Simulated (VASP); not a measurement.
TiH6, 7 atoms in the cell. It takes space group Pm-3m (No. 221, cubic). Conventional cell: a = 3.875 Å, b = 3.875 Å, c = 3.875 Å, α = 90.00°, β = 90.00°, γ = 90.00°. Within 3.9 Å of Ti (site symmetry m-3m) lie 24 H at 2.85 Å and 6 Ti at 3.87 Å. Within 2.1 Å of H (site symmetry 4mm) lie 5 H at 1.58 to 1.62 Å. The cell was generated, and may not be a known phase.

| Property | Result |
| --- | --- |
| Program | VASP 6.6.1 |
| Task | single point |
| Functional | PBE |
| Potentials or basis | VASP PAW PBE potentials, release 64 (Ti_sv, H) |
| Cutoff | 500 eV |
| k mesh | 4 × 4 × 4 |
| Occupations | gaussian, width 0.1 eV |
| Spin | no spin polarisation |
| Dipole correction | no |
| Further INCAR settings | ALGO = Normal; EDIFF = 1e-06; NBANDS = 18 |

Potentials or basis: VASP PAW PBE potentials, release 64 (Ti_sv, H).

Run with:

```sh
$ cat potpaw_PBE.64/Ti_sv/POTCAR potpaw_PBE.64/H/POTCAR > POTCAR
$ mpirun -np 1 vasp_std > vasp.out
```

Hardware: 1 thread of Intel(R) Xeon(R) Processor (Emerald Rapids), on a shared host.

Question: Estimate the wall time of this run.

Answer: Run time: 8.9 s on 1 thread of Intel(R) Xeon(R) Processor (Emerald Rapids), on a shared host, peak memory 0.15 GiB. Counts: scf iterations 15, k points 10.
